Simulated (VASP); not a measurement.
Ba: single point with PBE

The system is Ba.

```xyz
1
Lattice="-2.6338 2.6338 2.6338 2.6338 -2.6338 2.6338 2.6338 2.6338 -2.6338" Properties=species:S:1:pos:R:3 pbc="T T T"
Ba    0.0000    0.0000    0.0000
```

This cell differs from its parent crystal: Sr replaced by Ba, lengths x 1.062, strained.

- Program: VASP 6.6.1
- Task: single point
- Functional: PBE
- Potentials or basis: VASP PAW PBE potentials, release 64 (Ba_sv)
- Cutoff: 520 eV
- k mesh: 12 × 12 × 12
- Occupations: gaussian, width 0.1 eV
- Spin: no spin polarisation

* Pressure: -1.0 GPa
* Band gap on the k mesh: zero (bands 5 and 6 overlap by 0.77 eV)

Levels at points of the mesh, in eV from the Fermi level:
| k point | band 2 | band 3 | band 4 | band 5 | band 6 | band 7 | band 8 | band 9 |
| --- | --- | --- | --- | --- | --- | --- | --- | --- |
| (0.00, 0.00, 0.00) | -14.17 | -14.17 | -14.17 | -2.66 | 1.66 | 1.66 | 1.66 | 2.87 |
| (0.50, 0.00, 0.00) | -14.45 | -14.26 | -14.17 | -0.81 | 0.69 | 0.86 | 2.79 | 3.30 |
| (0.50, 0.50, 0.50) | -14.37 | -14.37 | -14.37 | -0.36 | -0.36 | 3.68 | 3.68 | 3.68 |

It took 23 s on 1 thread of Intel(R) Xeon(R) Platinum 8488C (Sapphire Rapids) (shared host), peak memory 0.23 GiB.

Caveat: the cell differs from its parent crystal (Sr replaced by Ba, lengths x 1.062, strained); spin-orbit coupling is left out, which moves the levels of the heavy elements.
